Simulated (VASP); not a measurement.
# HfS2 in VASP: single point with PBE+D3(BJ)

Aim: the single point of HfS2 with PBE+D3(BJ).

All numbers are computed with VASP 6.6.1; they aren't measurements. Logs are shortened: lines on timing, memory, paths and dates and some standing lists are left out, and cuts for length are marked.

### 1 The cell of the first run

The cell holds a slab with vacuum, 3 atoms: a = 3.633 Å, b = 3.633 Å, c = 23.980 Å, α = 90.00°, β = 90.00°, γ = 120.00°.

### 2 Single point, PBE+D3(BJ)

File INCAR:

```
ALGO = Normal
DIPOL = 0.5 0.5 0.378
EDIFF = 1E-6
ENCUT = 400
GGA = PE
GGA_COMPAT = F
IDIPOL = 3
ISIF = 2
ISMEAR = 0
IVDW = 12
LASPH = T
LCHARG = F
LDIPOL = T
LREAL = F
LWAVE = F
NBANDS = 18
NELM = 120
NELMDL = -8
PREC = Accurate
SIGMA = 0.04
```

File KPOINTS:

```
k-points
0
Gamma
  12 12 1
```

File POSCAR:

```
HfS2
1.0
    3.6331510575      0.0000000000      0.0000000000
   -1.8165755287      3.1464011116      0.0000000000
    0.0000000000      0.0000000000     23.9800000000
S Hf
2 1
Direct
    0.3333333333      0.6666666667      0.3174559173
    0.6666666667      0.3333333333      0.4381126562
    0.0000000000      0.0000000000      0.3778621533
```

Potentials or basis: VASP PAW PBE potentials, release 64 (S, Hf_pv).

Command:

```console
cat potpaw_PBE.64/S/POTCAR potpaw_PBE.64/Hf_pv/POTCAR > POTCAR
mpirun -np 1 vasp_std > vasp.out
```

OUTCAR:

```text
EDIFF = 1E-6
   ENCUT = 400
   GGA = PE
   ISIF = 2
   ISMEAR = 0
   IVDW = 12
   LASPH = T
   LREAL = F
   NELM = 120
   NELMDL = -8
   PREC = Accurate
 IVDW          = 12

 ion  position               nearest neighbor table
   1  0.333  0.667  0.317-   3 2.55   3 2.55   3 2.55
   2  0.667  0.333  0.438-   3 2.55   3 2.55   3 2.55
   3  0.000  0.000  0.378-   2 2.55   2 2.55   2 2.55   1 2.55   1 2.55   1 2.55

  LATTYP: Found a hexagonal cell.
 ALAT       =     3.6331510575
 C/A-ratio  =     6.6003311232

  Lattice vectors:

 A1 = (   3.6331510575,   0.0000000000,   0.0000000000)
 A2 = (  -1.8165755287,   3.1464011116,   0.0000000000)
 A3 = (   0.0000000000,   0.0000000000,  23.9800000000)

Analysis of symmetry for initial positions (statically):
=====================================================================
 Subroutine PRICEL returns:
 Original cell was already a primitive cell.

 Routine SETGRP: Setting up the symmetry group for a
 hexagonal supercell.

 Subroutine GETGRP returns: Found  6 space group operations
 (whereof  6 operations were pure point group operations)
 out of a pool of 24 trial point group operations.

The static configuration has the point symmetry C_3v.

Analysis of symmetry for dynamics (positions and initial velocities):
=====================================================================
 Subroutine PRICEL returns:
 Original cell was already a primitive cell.

 Routine SETGRP: Setting up the symmetry group for a
 hexagonal supercell.

 Subroutine GETGRP returns: Found  6 space group operations
 (whereof  6 operations were pure point group operations)
 out of a pool of 24 trial point group operations.

The dynamic configuration has the point symmetry C_3v.

 Subroutine INISYM returns: Found  6 space group operations
 (whereof  6 operations are pure point group operations),
 and found     1 'primitive' translations

----------------------------------------------------------------------------------------

                                     Primitive cell

  volume of cell :     274.1238

  direct lattice vectors                    reciprocal lattice vectors
     3.633151058  0.000000000  0.000000000     0.275243166  0.158911716  0.000000000
    -1.816575529  3.146401112  0.000000000     0.000000000  0.317823432  0.000000000
     0.000000000  0.000000000 23.980000000     0.000000000  0.000000000  0.041701418

  length of vectors
     3.633151058  3.633151057 23.980000000     0.317823432  0.317823432  0.041701418
[... 83 lines left out ...]
   ISIF   =      2    stress and relaxation
   ISYM   =      2    0-nonsym 1-usesym 2-fastsym
   POTIM  = 0.5000    time-step for ionic-motion
   TEBEG  =    0.0;   TEEND  =   0.0 temperature during run
   PSTRESS=    0.0 pullay stress
   NELECT =      22.0000    total number of electrons
   NUPDOWN=      -1.0000    fix difference up-down
   EMIN   =  10.00;   EMAX   =-10.00  energy-range for DOS
   EFERMI =   0.00;   METHOD = LEGACY
   ISMEAR =     0;   SIGMA  =   0.04  broadening in eV -4-tet -1-fermi 0-gaus
   EFERMI_NEDOS =   21; number of points for ismear=-14 and -15
   IALGO  =     38    algorithm
   IMIX   =      4    mixing-type and parameters
     AMIX     =   0.40;   BMIX     =  1.00
     AMIX_MAG =   1.60;   BMIX_MAG =  1.00
  volume/ion in A,a.u.               =      91.37       616.63
  Fermi-wavevector in a.u.,A,eV,Ry     =   0.706155  1.334440  6.784615  0.498655
  Thomas-Fermi vector in A             =   1.791860
   LORBIT       =      0    0 simple, 1 ext, 2 COOP (PROOUT), +10 PAW based schemes
   GGA     = PE    functional components
   LHFCALC =     F    Hartree Fock is set to
   AEXX    =    0.0000 exact exchange contribution
   IVDW    =    12    specifies the selected vdW correction
   LEPSILON=     F    determine dielectric tensor
   LRPA    =     F    only Hartree local field effects (RPA)
 non-spin polarized calculation
 Gauss-broadening in eV      SIGMA  =   0.04
  energy-cutoff  :      400.00
  volume of cell :      274.12
 maximum number of plane-waves:      5009
 NGX is ok and might be reduce to    24
   NGX = 11   NGY = 11   NGZ = 79

 number of electron      21.9999998 magnetization

 dipolmoment           0.000000      0.000000     -0.000778 electrons x Angstroem

 Free energy of the ion-electron system (eV)
  ---------------------------------------------------
  ext. energy  EPLUGINS =         0.00000000
  ---------------------------------------------------
  free energy    TOTEN  =       -22.92196080 eV

  energy without entropy =      -22.92196080  energy(sigma->0) =      -22.92196080

 E-fermi :  -3.8503     XC(G=0):  -2.7689

 val. band max:       -4.0476643217   @ k =   0.0000   0.0000   0.0000
 cond. band min:      -2.7649599162   @ k =   0.5000   0.0000   0.0000
 fundamental gap:      1.2827044055
 Fermi energy:        -3.8502590378

 k-point     1 :       0.0000    0.0000    0.0000
  band No.  band energies     occupation
      1     -34.6997      2.00000
      2     -34.5883      2.00000
      3     -34.5883      2.00000
      4     -16.8546      2.00000
      5     -15.4615      2.00000
      6      -8.0984      2.00000
[... 376 lines left out ...]
      5     -15.3958      2.00000
      6      -7.7596      2.00000
[... 10 lines left out ...]
     17       3.9306      0.00000
     18       5.1050      0.00000

------------------------ aborting loop because EDIFF is reached ----------------------------------------

 vacuum level on the upper side and lower side of the slab       (xc-potential included)        -0.023        -0.008

 Edisp (eV)   -0.68062

 E8    (eV) :    -0.3124

  FORCE on cell =-STRESS in cart. coord.  units (eV):
  Direction    XX          YY          ZZ          XY          YZ          ZX
  --------------------------------------------------------------------------------------
  -------------------------------------------------------------------------------------
  Total      -0.50890    -0.50890    -0.13882    -0.00000     0.00000    -0.00000
  in kB      -2.97437    -2.97437    -0.81137    -0.00000     0.00000    -0.00000
  external pressure =       -2.25 kB  Pullay stress =        0.00 kB

 VOLUME and BASIS-vectors are now :
 -----------------------------------------------------------------------------
  energy-cutoff  :      400.00
  volume of cell :      274.12
      direct lattice vectors                 reciprocal lattice vectors
     3.633151058  0.000000000  0.000000000     0.275243166  0.158911716  0.000000000
    -1.816575529  3.146401112  0.000000000     0.000000000  0.317823432  0.000000000
     0.000000000  0.000000000 23.980000000     0.000000000  0.000000000  0.041701418

 POSITION                                       TOTAL-FORCE (eV/Angst)
 -----------------------------------------------------------------------------------
     -0.00000      2.09760      7.61259         0.000000     -0.000000      0.055316
      1.81658      1.04880     10.50594        -0.000000     -0.000000     -0.022449
      0.00000      0.00000      9.06113         0.000000      0.000000     -0.032866
 -----------------------------------------------------------------------------------
    total drift:                                0.000000     -0.000000     -0.000486

  FREE ENERGIE OF THE ION-ELECTRON SYSTEM (eV)
  ---------------------------------------------------
  free  energy   TOTEN  =       -23.6025851721 eV

  energy  without entropy=      -23.6025851721  energy(sigma->0) =      -23.60258517

 vacuum level on the upper side and lower side of the slab         2.255         2.271
```

Run time: 2.5 min. Hardware: 1 thread of Intel Xeon 8481C, shared host; peak memory 0.29 GiB.

What came out:

| Quantity | Value |
| --- | --- |
| Free energy | -23.6026 eV |
| Largest force | 0.055 eV/Å |
| Band gap on the k mesh | 1.28 eV (least direct gap 2.08 eV) |
| Dispersion energy per atom | -0.227 eV |

Forces on the atoms (eV/Å):
```
S    0.000  0.000  0.055
S    0.000  0.000 -0.022
Hf   0.000  0.000 -0.033
```

Caveat: spin-orbit coupling is left out, which moves the levels of the heavy elements.
